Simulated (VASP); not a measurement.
# Ba2Cr2S3 (a cell with a defect) in VASP: density of states with PBEsol

Aim: the density of states of Ba2Cr2S3 (a cell with a defect) with PBEsol.

All numbers are computed with VASP 6.6.1; they aren't measurements. Logs are shortened: lines on timing, memory, paths and dates and some standing lists are left out, and cuts for length are marked.

## (1) The cell of the first run

The cell holds a defect, 7 atoms: a = 4.251 Å, b = 4.793 Å, c = 9.406 Å, α = 90.05°, β = 90.07°, γ = 89.98°.

## (2) Density of states, PBEsol

File POSCAR:

```
Ba2Cr2S3
1.0
    4.2510600000      0.0006250000     -0.0024670000
    0.0007030000      4.7931790000     -0.0019050000
   -0.0054680000     -0.0037530000      9.4061030000
Ba Cr S
2 2 3
Direct
    0.2346570000      0.7406630000      0.3170890000
    0.7330500000      0.2182850000      0.6693170000
    0.7608710000      0.2521030000      0.0883680000
    0.2479910000      0.7359030000      0.8713020000
    0.8002640000      0.7800530000      0.0610630000
    0.7165390000      0.2524140000      0.3456360000
    0.2599740000      0.6895720000      0.6725350000
```

File INCAR.step1:

```
SYSTEM = Ba2Cr2S3
ALGO = Normal ; EDIFF = 1E-6
ENCUT = 520 ; GGA = PS
ISIF = 2 ; ISMEAR = -1
LASPH = .TRUE. ; LCHARG = .TRUE.
LMAXMIX = 4 ; LREAL = .FALSE.
LWAVE = .FALSE. ; NBANDS = 40
NELM = 100 ; PREC = Accurate
SIGMA = 0.1
```

File KPOINTS.step1:

```
Automatic mesh
0
Gamma
  4 4 2
  0 0 0.5
```

File INCAR.step2:

```
SYSTEM = Ba2Cr2S3
ALGO = Normal ; EDIFF = 1E-6
ENCUT = 520 ; GGA = PS
ICHARG = 11 ; ISIF = 2
ISMEAR = -5 ; LASPH = .TRUE.
LCHARG = .FALSE. ; LMAXMIX = 4
LORBIT = 10 ; LREAL = .FALSE.
LWAVE = .FALSE. ; NBANDS = 40
NEDOS = 1001 ; NELM = 100
PREC = Accurate ; SIGMA = 0.1
```

File KPOINTS.step2:

```
k-points
0
G
  6 6 3
  0 0 0
```

Potentials or basis: VASP PAW PBE potentials, release 64 (Ba_sv, Cr_pv, S).

On the command line:

```sh
$ cat potpaw_PBE.64/Ba_sv/POTCAR potpaw_PBE.64/Cr_pv/POTCAR potpaw_PBE.64/S/POTCAR > POTCAR
$ cp INCAR.step1 INCAR
$ cp KPOINTS.step1 KPOINTS
$ mpirun -np 1 vasp_std > vasp.out
$ cp INCAR.step2 INCAR
$ cp KPOINTS.step2 KPOINTS
$ mpirun -np 1 vasp_std > vasp.out
```

OUTCAR:

```text
SYSTEM = Ba2Cr2S3
   EDIFF = 1E-6
   ENCUT = 520
   GGA = PS
   ICHARG = 11
   ISIF = 2
   ISMEAR = -5
   LASPH = .TRUE.
   LORBIT = 10
   LREAL = .FALSE.
   NELM = 100
   PREC = Accurate

 ion  position               nearest neighbor table
   1  0.235  0.741  0.317-   5 3.04   6 3.12   6 3.21   6 3.23   6 3.31   7 3.35   5 3.41   3 3.76
                             3 3.83   3 3.89   3 3.96   2 4.55   2 4.56   2 4.66   2 4.67
   2  0.733  0.218  0.669-   7 3.02   6 3.05   7 3.18   7 3.24   7 3.38   4 3.64   4 3.71   4 3.74
                             4 3.81   3 3.95   1 4.55   1 4.56   1 4.66   1 4.67
   3  0.761  0.252  0.088-   5 2.28   6 2.43   5 2.55   1 3.76   1 3.83   1 3.89   2 3.95   1 3.96

   4  0.248  0.736  0.871-   7 1.88   5 2.62   5 2.96   2 3.64   2 3.71   2 3.74   2 3.81
   5  0.800  0.780  0.061-   3 2.28   3 2.55   4 2.62   4 2.96   1 3.04   1 3.41
   6  0.717  0.252  0.346-   3 2.43   2 3.05   1 3.12   1 3.21   1 3.23   1 3.31
   7  0.260  0.690  0.673-   4 1.88   2 3.02   2 3.18   2 3.24   1 3.35   2 3.38

  LATTYP: Found a triclinic cell.
 ALAT       =     4.2510607618
 B/A-ratio  =     1.5068679305
 C/A-ratio  =     2.2126489987
 COS(alpha) =     0.0001749396
 COS(beta)  =     0.0011617087
 COS(gamma) =     0.6634082378

  Lattice vectors:

 A1 = (   4.2510600000,   0.0006250000,  -0.0024670000)
 A2 = (   4.2503570000,  -4.7925540000,  -0.0005620000)
 A3 = (   0.0054680000,   0.0037530000,  -9.4061030000)

Analysis of symmetry for initial positions (statically):
=====================================================================
 Subroutine PRICEL returns:
 Original cell was already a primitive cell.

 Routine SETGRP: Setting up the symmetry group for a
 triclinic supercell.

 Subroutine GETGRP returns: Found  1 space group operations
 (whereof  1 operations were pure point group operations)
 out of a pool of  2 trial point group operations.

The static configuration has the point symmetry C_1 .

Analysis of symmetry for dynamics (positions and initial velocities):
=====================================================================
 Subroutine PRICEL returns:
 Original cell was already a primitive cell.

 Routine SETGRP: Setting up the symmetry group for a
 triclinic supercell.

 Subroutine GETGRP returns: Found  1 space group operations
 (whereof  1 operations were pure point group operations)
 out of a pool of  2 trial point group operations.

The dynamic configuration has the point symmetry C_1 .

 Subroutine INISYM returns: Found  1 space group operations
 (whereof  1 operations are pure point group operations),
 and found     1 'primitive' translations

----------------------------------------------------------------------------------------

                                     Primitive cell

  volume of cell :     191.6595

  direct lattice vectors                    reciprocal lattice vectors
     4.251060000  0.000625000 -0.002467000     0.235235532 -0.000034447  0.000136734
     0.000703000  4.793179000 -0.001905000    -0.000030625  0.208629843  0.000083225
    -0.005468000 -0.003753000  9.406103000     0.000061691  0.000042244  0.106314007

  length of vectors
     4.251060762  4.793179430  9.406105338     0.235235574  0.208629861  0.106314033

  position of ions in fractional coordinates (direct lattice)
     0.234657000  0.740663000  0.317089000
     0.733050000  0.218285000  0.669317000
     0.760871000  0.252103000  0.088368000
     0.247991000  0.735903000  0.871302000
     0.800264000  0.780053000  0.061063000
     0.716539000  0.252414000  0.345636000
     0.259974000  0.689572000  0.672535000

  ion indices of the primitive-cell ions
   primitive index   ion index
                 1           1
                 2           2
                 3           3
                 4           4
                 5           5
                 6           6
                 7           7

----------------------------------------------------------------------------------------

 KPOINTS: k-points

Automatic generation of k-mesh.
 Grid dimensions read from file:
 generate k-points for:    6    6    3

 Generating k-lattice:

  Cartesian coordinates                     Fractional coordinates (reciprocal lattice)
     0.039205922 -0.000005741  0.000022789     0.166666667 -0.000000000  0.000000000
    -0.000005104  0.034771640  0.000013871     0.000000000  0.166666667 -0.000000000
     0.000020564  0.000014081  0.035438002     0.000000000  0.000000000  0.333333333

  Length of vectors
     0.039205929  0.034771644  0.035438011

  Shift w.r.t. Gamma in fractional coordinates (k-lattice)
     0.000000000  0.000000000  0.000000000

 TETIRR: Found    324 inequivalent tetrahedra from      648

 Subroutine IBZKPT returns following result:
 ===========================================

 Found     56 irreducible k-points:

 Following reciprocal coordinates:
            Coordinates               Weight
  0.000000  0.000000  0.000000      1.000000
  0.166667  0.000000 -0.000000      2.000000
  0.333333 -0.000000  0.000000      2.000000
  0.500000  0.000000  0.000000      1.000000
  0.000000  0.166667  0.000000      2.000000
  0.166667  0.166667  0.000000      2.000000
[... 16 lines left out ...]
  0.333333 -0.000000  0.333333      2.000000
  0.500000 -0.000000  0.333333      2.000000
 [... further k-points ...]
   k-points           NKPTS =     56   k-points in BZ     NKDIM =     56   number of bands    NBANDS=     40
   number of dos      NEDOS =   1001   number of ions     NIONS =      7
   total plane-waves  NPLWV =  80640
   dimension x,y,z NGX =    32 NGY =   36 NGZ =   70
   dimension x,y,z NGXF=    64 NGYF=   72 NGZF=  140
   ions per type =               2   2   3
   NGX,Y,Z   is equivalent  to a cutoff of  12.51, 12.49, 12.37 a.u.
   NGXF,Y,Z  is equivalent  to a cutoff of  25.03, 24.97, 24.74 a.u.
 SYSTEM =  Ba2Cr2S3
   PREC   = accura    normal or accurate (medium, high low for compatibility)
   ISTART =      0    job   : 0-new  1-cont  2-samecut
   ICHARG =     11    charge: 1-file 2-atom 10-const
   ISPIN  =      1    spin polarized calculation?
   LNONCOLLINEAR =      F non collinear calculations
   LSORBIT =      F    spin-orbit coupling
   LASPH  =      T    aspherical Exc in radial PAW
   ENCUT  =  520.0 eV  38.22 Ry    6.18 a.u.   7.90  8.91 17.49*2*pi/ulx,y,z
   NELM   =    100;   NELMIN=  2; NELMDL=  0     # of ELM steps
   EDIFF  = 0.1E-05   stopping-criterion for ELM
   LREAL  =      F    real-space projection
   EDIFFG = 0.1E-04   stopping-criterion for IOM
   NSW    =      0    number of steps for IOM
   IBRION =     -1    ionic relax: 0-MD 1-quasi-New 2-CG
   NFREE  =      0    steps in history (QN), initial steepest desc. (CG)
   ISIF   =      2    stress and relaxation
   ISYM   =      2    0-nonsym 1-usesym 2-fastsym
   POTIM  = 0.5000    time-step for ionic-motion
   TEBEG  =    0.0;   TEEND  =   0.0 temperature during run
   PSTRESS=    0.0 pullay stress
   NELECT =      62.0000    total number of electrons
   NUPDOWN=      -1.0000    fix difference up-down
   EMIN   =  10.00;   EMAX   =-10.00  energy-range for DOS
   EFERMI =   0.00;   METHOD = LEGACY
   ISMEAR =    -5;   SIGMA  =   0.10  broadening in eV -4-tet -1-fermi 0-gaus
   EFERMI_NEDOS =   21; number of points for ismear=-14 and -15
   IALGO  =     38    algorithm
   IMIX   =      4    mixing-type and parameters
     AMIX     =   0.40;   BMIX     =  1.00
     AMIX_MAG =   1.60;   BMIX_MAG =  1.00
  volume/ion in A,a.u.               =      27.38       184.77
  Fermi-wavevector in a.u.,A,eV,Ry     =   1.123816  2.123705 17.183651  1.262963
  Thomas-Fermi vector in A             =   2.260484
   LORBIT       =     10    0 simple, 1 ext, 2 COOP (PROOUT), +10 PAW based schemes
   GGA     = PS    functional components
   LHFCALC =     F    Hartree Fock is set to
   AEXX    =    0.0000 exact exchange contribution
   IVDW    =     0    specifies the selected vdW correction
   LEPSILON=     F    determine dielectric tensor
   LRPA    =     F    only Hartree local field effects (RPA)
 non-spin polarized calculation
 Fermi weights with tetrahedron method with Bloechl corrections
  energy-cutoff  :      520.00
  volume of cell :      191.66
 maximum number of plane-waves:      5198

 number of electron      62.0000008 magnetization

 Free energy of the ion-electron system (eV)
  ---------------------------------------------------
  ext. energy  EPLUGINS =         0.00000000
  ---------------------------------------------------
  free energy    TOTEN  =       -39.80178008 eV

  energy without entropy =      -39.80178008  energy(sigma->0) =      -39.80178008

 E-fermi :   3.8754     XC(G=0):  -9.3200

 val. band max:        3.9032520158   @ k =   0.5000   0.5000   0.0000
 cond. band min:       3.8588027237   @ k =  -0.1667   0.1667   0.3333
 fundamental gap:     -0.0444492920
 Fermi energy:         3.8754073844

 k-point     1 :       0.0000    0.0000    0.0000
  band No.  band energies     occupation
      1     -39.3704      2.00000
      2     -39.1173      2.00000
      3     -39.1161      2.00000
      4     -38.9465      2.00000
      5     -38.9293      2.00000
      6     -38.8008      2.00000
[... 32 lines left out ...]
     39       5.5573      0.00000
     40       6.3664      0.00000

 k-point     2 :       0.1667    0.0000   -0.0000
  band No.  band energies     occupation
      1     -39.3703      2.00000
      2     -39.1173      2.00000
      3     -39.1161      2.00000
      4     -38.9468      2.00000
      5     -38.9295      2.00000
      6     -38.8008      2.00000
[... 32 lines left out ...]
     39       5.9504      0.00000
     40       6.4739      0.00000

 k-point     3 :       0.3333   -0.0000    0.0000
  band No.  band energies     occupation
      1     -39.3703      2.00000
      2     -39.1173      2.00000
      3     -39.1161      2.00000
      4     -38.9473      2.00000
      5     -38.9301      2.00000
      6     -38.8007      2.00000
[... 32 lines left out ...]
     39       6.6719      0.00000
     40       6.7420      0.00000

 k-point     4 :       0.5000    0.0000    0.0000
  band No.  band energies     occupation
      1     -39.3703      2.00000
      2     -39.1173      2.00000
      3     -39.1160      2.00000
      4     -38.9476      2.00000
      5     -38.9304      2.00000
      6     -38.8007      2.00000
[... 32 lines left out ...]
     39       6.6859      0.00000
     40       7.1346      0.00000
[... 772 lines left out ...]
     39       5.8557      0.00000
     40       6.4788      0.00000

 k-point    23 :       0.3333   -0.0000    0.3333
  band No.  band energies     occupation
      1     -39.3703      2.00000
      2     -39.1173      2.00000
      3     -39.1161      2.00000
      4     -38.9473      2.00000
      5     -38.9301      2.00000
      6     -38.8007      2.00000
[... 32 lines left out ...]
     39       6.6592      0.00000
     40       6.8341      0.00000

 k-point    24 :       0.5000   -0.0000    0.3333
  band No.  band energies     occupation
      1     -39.3702      2.00000
      2     -39.1173      2.00000
      3     -39.1160      2.00000
      4     -38.9476      2.00000
      5     -38.9304      2.00000
      6     -38.8007      2.00000
[... 32 lines left out ...]
     39       6.9583      0.00000
     40       7.1427      0.00000

 [... further k-points ...]
[... 5 lines left out ...]
  --------------------------------------------------------------------------------------
  -------------------------------------------------------------------------------------
  Total       -9.4852939    -13.2073129     -0.9251318     -0.4685728      1.6986045      1.5669152
  in kB      -79.2922946   -110.4065047     -7.7336375     -3.9170331     14.1994807     13.0986240
  external PRESSURE =     -65.8108123 kB  Pullay stress =       0.0000000 kB

 VOLUME and BASIS-vectors are now :
 -----------------------------------------------------------------------------
  energy-cutoff  :      520.00
  volume of cell :      191.66
      direct lattice vectors                 reciprocal lattice vectors
     4.251060000  0.000625000 -0.002467000     0.235235532 -0.000034447  0.000136734
     0.000703000  4.793179000 -0.001905000    -0.000030625  0.208629843  0.000083225
    -0.005468000 -0.003753000  9.406103000     0.000061691  0.000042244  0.106314007

 POSITION                                       TOTAL-FORCE (eV/Angst)
 -----------------------------------------------------------------------------------
      0.99633      3.54909      2.98058         0.155613      0.057868     -0.148818
      3.11273      1.04423      6.29344         0.294064     -0.248204      0.575098
      3.23420      1.20852      0.82884         0.064590      0.357724      0.449121
      1.04998      3.52420      8.19354        -0.435660      0.558324      7.364118
      3.40218      3.73920      0.57090        -0.211339     -0.476653     -1.639614
      3.04434      1.20902      3.24884         0.283149     -0.111119     -0.886682
      1.10197      3.30288      6.32398        -0.150417     -0.137941     -5.713223
 -----------------------------------------------------------------------------------
    total drift:                                0.007454     -0.016707     -0.002611

  FREE ENERGIE OF THE ION-ELECTRON SYSTEM (eV)
  ---------------------------------------------------
  free  energy   TOTEN  =       -39.8017800845 eV

  energy  without entropy=      -39.8017800845  energy(sigma->0) =      -39.80178008

 total charge

# of ion       s       p       d       tot
------------------------------------------
    1        2.001   5.592   0.326   7.919
    2        2.008   5.583   0.345   7.936
    3        0.226   6.155   4.088  10.470
    4        0.337   6.228   4.300  10.865
    5        1.316   2.321   0.000   3.637
    6        1.319   2.376   0.000   3.694
    7        1.341   2.459   0.000   3.800
--------------------------------------------------
tot          8.548  30.713   9.059  48.320
```

Wall time 5 min (1 thread of Intel Xeon Platinum 8488C (Sapphire Rapids), shared host); peak memory 0.51 GiB.

Results:

* Valence electrons inside the program's atomic spheres: Ba 7.92, 7.94; Cr 10.47, 10.87; S 3.64, 3.69, 3.80

Caveat: the k points lie up to 0.37 Å⁻¹ apart; the PAW data sets were made with another functional, which shifts forces and pressure a little; spin-orbit coupling is left out, which moves the levels of the heavy elements; the run has no spin polarisation; tetrahedron occupations give inexact forces and stress in metals.
